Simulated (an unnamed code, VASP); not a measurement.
**Hf2Cd in VASP and in the unnamed code**

```
Hf Cd
1.0
    -1.53125    1.53125    6.88326
     1.53125   -1.53125    6.88326
     1.53125    1.53125   -6.88326
Hf Cd
2 1
Cartesian
  0.0000 0.0000 9.2517
  0.0000 0.0000 4.5148
  0.0000 0.0000 0.0000
```

Alike in both runs: task electric field gradients; functional LDA; k mesh 17 × 17 × 17; occupations fermi-dirac, width 0.05 eV; no spin polarisation.

|  | VASP | unnamed code |
| --- | --- | --- |
| version | VASP 6.6.1 | unnamed code |
| potentials or method | VASP PAW LDA potentials, release 64 (Hf_pv, Cd) | PAW with the unnamed code's default frozen-core files, scalar-relativistic |
| plane-wave cutoff (eV) | 520 | 420 |
| valence electrons in the cell | 32 | 72 |

```csv
,VASP,unnamed code,unnamed code less VASP
pressure (GPa),-6.0,-6.2,-0.20
"traceless stress, the component that is largest in VASP (GPa)",-0.11,-0.14,-0.029
rms of the force components (eV/Å),0.051,0.042,-0.0082
size of Vzz on the site where it differs most (V/Å²),108.8,106.3,-2.46
```

LDA's correlation is that of Perdew and Zunger in VASP and of Perdew and Wang (1992) in the unnamed code. Atom by atom the forces differ by 0.008 eV/Å (rms over components). VASP's potentials hold 32 valence electrons a cell and the unnamed code's 72, so a difference there can come from the potentials and not from the codes.

Spin-orbit coupling is off throughout.
